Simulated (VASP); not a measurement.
# CaSc (Pm-3m) in VASP: relaxation of cell and atoms with LDA

Aim: the relaxation of cell and atoms of CaSc with LDA.

Everything below comes from runs of VASP 6.6.1. Logs are shortened: lines on timing, memory, paths and dates and some standing lists are left out, and cuts for length are marked.

## (1) The cell of the first run

The structure is cubic, space group Pm-3m (No. 221). Conventional cell: a = 4.000 Å, b = 4.000 Å, c = 4.000 Å, α = 90.00°, β = 90.00°, γ = 90.00°. Within 4.6 Å of Ca (site symmetry m-3m) lie 8 Sc at 3.46 Å and 6 Ca at 4.00 Å. Sc (site symmetry m-3m) has 8 Ca at 3.46 Å and 6 Sc at 4.00 Å within 4.6 Å.

## (2) Relaxation of cell and atoms, LDA

Contents of INCAR:

```
ALGO = Normal ; EDIFF = 1E-7
EDIFFG = -0.02 ; ENCUT = 500
GGA_COMPAT = F ; IBRION = 2
ISIF = 3 ; ISMEAR = 0
LASPH = T ; LCHARG = F
LREAL = F ; LWAVE = F
NELM = 120 ; NELMIN = 4
NSW = 80 ; PREC = Accurate
SIGMA = 0.05
```

Contents of KPOINTS:

```
k-points
0
Gamma
  7 7 7
```

Contents of POSCAR:

```
CaSc
1.0
    4.0000000000      0.0000000000      0.0000000000
    0.0000000000      4.0000000000      0.0000000000
    0.0000000000      0.0000000000      4.0000000000
Ca Sc
1 1
Direct
    0.0000000000      0.0000000000      0.0000000000
    0.5000000000      0.5000000000      0.5000000000
```

Potentials or basis: VASP PAW LDA potentials, release 64 (Ca_sv, Sc_sv).

Command:

```
$ cat potpaw_LDA.64/Ca_sv/POTCAR potpaw_LDA.64/Sc_sv/POTCAR > POTCAR
$ mpirun -np 1 vasp_std > vasp.out
```

OUTCAR:

```text
EDIFF = 1E-7
   EDIFFG = -0.02
   ENCUT = 500
   IBRION = 2
   ISIF = 3
   ISMEAR = 0
   LASPH = T
   LREAL = F
   NELM = 120
   NELMIN = 4
   NSW = 80
   PREC = Accurate

 ion  position               nearest neighbor table
   1  0.000  0.000  0.000-
   2  0.500  0.500  0.500-

  LATTYP: Found a simple cubic cell.
 ALAT       =     4.0000000000

  Lattice vectors:

 A1 = (   4.0000000000,   0.0000000000,   0.0000000000)
 A2 = (   0.0000000000,   4.0000000000,   0.0000000000)
 A3 = (   0.0000000000,   0.0000000000,   4.0000000000)

Analysis of symmetry for initial positions (statically):
=====================================================================
 Subroutine PRICEL returns:
 Original cell was already a primitive cell.

 Routine SETGRP: Setting up the symmetry group for a
 simple cubic supercell.

 Subroutine GETGRP returns: Found 48 space group operations
 (whereof 48 operations were pure point group operations)
 out of a pool of 48 trial point group operations.

The static configuration has the point symmetry O_h .

Analysis of symmetry for dynamics (positions and initial velocities):
=====================================================================
 Subroutine PRICEL returns:
 Original cell was already a primitive cell.

 Routine SETGRP: Setting up the symmetry group for a
 simple cubic supercell.

 Subroutine GETGRP returns: Found 48 space group operations
 (whereof 48 operations were pure point group operations)
 out of a pool of 48 trial point group operations.

The dynamic configuration has the point symmetry O_h .

 Subroutine INISYM returns: Found 48 space group operations
 (whereof 48 operations are pure point group operations),
 and found     1 'primitive' translations

----------------------------------------------------------------------------------------

                                     Primitive cell

  volume of cell :      64.0000

  direct lattice vectors                    reciprocal lattice vectors
     4.000000000  0.000000000  0.000000000     0.250000000  0.000000000  0.000000000
     0.000000000  4.000000000  0.000000000     0.000000000  0.250000000  0.000000000
     0.000000000  0.000000000  4.000000000     0.000000000  0.000000000  0.250000000

  length of vectors
     4.000000000  4.000000000  4.000000000     0.250000000  0.250000000  0.250000000

  position of ions in fractional coordinates (direct lattice)
     0.000000000  0.000000000  0.000000000
     0.500000000  0.500000000  0.500000000

  ion indices of the primitive-cell ions
[... 66 lines left out ...]
   LSORBIT =      F    spin-orbit coupling
   LASPH  =      T    aspherical Exc in radial PAW
   ENCUT  =  500.0 eV  36.75 Ry    6.06 a.u.   7.29  7.29  7.29*2*pi/ulx,y,z
   NELM   =    120;   NELMIN=  4; NELMDL= -5     # of ELM steps
   EDIFF  = 0.1E-06   stopping-criterion for ELM
   LREAL  =      F    real-space projection
   EDIFFG = -.2E-01   stopping-criterion for IOM
   NSW    =     80    number of steps for IOM
   IBRION =      2    ionic relax: 0-MD 1-quasi-New 2-CG
   NFREE  =      1    steps in history (QN), initial steepest desc. (CG)
   ISIF   =      3    stress and relaxation
   ISYM   =      2    0-nonsym 1-usesym 2-fastsym
   POTIM  = 0.5000    time-step for ionic-motion
   TEBEG  =    0.0;   TEEND  =   0.0 temperature during run
   PSTRESS=    0.0 pullay stress
   NELECT =      21.0000    total number of electrons
   NUPDOWN=      -1.0000    fix difference up-down
   EMIN   =  10.00;   EMAX   =-10.00  energy-range for DOS
   EFERMI =   0.00;   METHOD = LEGACY
   ISMEAR =     0;   SIGMA  =   0.05  broadening in eV -4-tet -1-fermi 0-gaus
   EFERMI_NEDOS =   21; number of points for ismear=-14 and -15
   IALGO  =     38    algorithm
   IMIX   =      4    mixing-type and parameters
     AMIX     =   0.40;   BMIX     =  1.00
     AMIX_MAG =   1.60;   BMIX_MAG =  1.00
  volume/ion in A,a.u.               =      32.00       215.95
  Fermi-wavevector in a.u.,A,eV,Ry     =   1.129158  2.133799 17.347389  1.274997
  Thomas-Fermi vector in A             =   2.265850
   LORBIT       =      0    0 simple, 1 ext, 2 COOP (PROOUT), +10 PAW based schemes
   GGA     = CA    functional components
   LHFCALC =     F    Hartree Fock is set to
   AEXX    =    0.0000 exact exchange contribution
   IVDW    =     0    specifies the selected vdW correction
   LEPSILON=     F    determine dielectric tensor
   LRPA    =     F    only Hartree local field effects (RPA)
 conjugate gradient relaxation of ions
 non-spin polarized calculation
 Gauss-broadening in eV      SIGMA  =   0.05
  energy-cutoff  :      500.00
  volume of cell :       64.00
 maximum number of plane-waves:      1647
 NGX is ok and might be reduce to    30

--------------------------------------- Ionic step        1  -------------------------------------------

 number of electron      21.0000003 magnetization

 Free energy of the ion-electron system (eV)
  ---------------------------------------------------
  ext. energy  EPLUGINS =         0.00000000
  ---------------------------------------------------
  free energy    TOTEN  =        -8.25411656 eV

  energy without entropy =       -8.24895389  energy(sigma->0) =       -8.25153523

------------------------ aborting loop because EDIFF is reached ----------------------------------------

  FORCE on cell =-STRESS in cart. coord.  units (eV):
  Direction    XX          YY          ZZ          XY          YZ          ZX
  --------------------------------------------------------------------------------------
  -------------------------------------------------------------------------------------
  Total       -1.2950257     -1.2950257     -1.2950257     -0.0000000      0.0000000     -0.0000000
  in kB      -32.4196997    -32.4196997    -32.4196997     -0.0000000      0.0000000     -0.0000000
  external PRESSURE =     -32.4196997 kB  Pullay stress =       0.0000000 kB
[... 59 lines left out ...]
--------------------------------------- Ionic step        3  -------------------------------------------

 number of electron      20.9999998 magnetization

 Free energy of the ion-electron system (eV)
  ---------------------------------------------------
  ext. energy  EPLUGINS =         0.00000000
  ---------------------------------------------------
  free energy    TOTEN  =        -8.32859721 eV

  energy without entropy =       -8.32204271  energy(sigma->0) =       -8.32531996

 E-fermi :   3.1897     XC(G=0):  -9.4277

 val. band max:        3.1886093250   @ k =   0.4286   0.4286   0.4286
 cond. band min:       3.1924355139   @ k =   0.4286   0.4286   0.2857
 fundamental gap:      0.0038261889
 Fermi energy:         3.1897492314

 k-point     1 :       0.0000    0.0000    0.0000
  band No.  band energies     occupation
      1     -46.2562      2.00000
      2     -37.1953      2.00000
      3     -25.2102      2.00000
      4     -25.2102      2.00000
      5     -25.2102      2.00000
      6     -18.4986      2.00000
      7     -18.4986      2.00000
      8     -18.4986      2.00000
      9      -1.6184      2.00000
     10       2.3242      2.00000
     11       2.3242      2.00000
     12       4.6630      0.00000
     13       4.6630      0.00000
     14       4.6630      0.00000
[... 350 lines left out ...]
  FREE ENERGIE OF THE ION-ELECTRON SYSTEM (eV)
  ---------------------------------------------------
  free  energy   TOTEN  =        -8.3285972129 eV

  energy  without entropy=       -8.3220427061  energy(sigma->0) =       -8.32531996

 reached required accuracy - stopping structural energy minimisation
```

CONTCAR:

```text
CaSc
   1.00000000000000
     3.8538668927477251   -0.0000000000000000   -0.0000000000000000
    -0.0000000000000000    3.8538668927477251   -0.0000000000000000
     0.0000000000000000    0.0000000000000000    3.8538668927477251
  Ca              Sc
     1     1
Direct
     0.0000000000000000    0.0000000000000000    0.0000000000000000
     0.5000000000000000    0.5000000000000000    0.5000000000000000

  0.00000000E+00  0.00000000E+00  0.00000000E+00
  0.00000000E+00  0.00000000E+00  0.00000000E+00
```

Run time: 51 s. Hardware: 1 thread of Intel Xeon (Emerald Rapids), shared host; peak memory 0.16 GiB.

Results:

```
Free energy                           : -8.3286 eV
Relaxed volume                        : 28.62 Å³/atom
Relaxed cell                          : a = 3.854 Å, b = 3.854 Å, c = 3.854 Å, α = 90.00°, β = 90.00°, γ = 90.00°
Space group after relaxing (to 0.1 Å) : Pm-3m (No. 221)
Energy gained by relaxing             : 37.2 meV/atom
Ionic steps                           : 3
Pressure after relaxing               : 0.0 GPa
Band gap on the k mesh                : zero (an odd number of electrons rules out a gap without spin polarisation)
```

The path:
```tsv
step	energy change (eV)	largest force (eV/Å)	pressure (GPa)	volume (Å³)
1	0.0000	0.0000	-3.24	64.00
2	-0.0727	0.0000	-0.58	58.19
3	-0.0745	0.0000	-0.03	57.24
```

Final structure:
```
CELL_PARAMETERS angstrom
3.85387 0.00000 0.00000
0.00000 3.85387 0.00000
0.00000 0.00000 3.85387
ATOMIC_POSITIONS crystal
Ca 0.00000 0.00000 0.00000
Sc 0.50000 0.50000 0.50000
```

Levels at points of the mesh, in eV from the Fermi level:
| k point | band 8 | band 9 | band 10 | band 11 | band 12 | band 13 | band 14 |
| --- | --- | --- | --- | --- | --- | --- | --- |
| (0.00, 0.00, 0.00) | -21.69 | -4.81 | -0.87 | -0.87 | 1.47 | 1.47 | 1.47 |
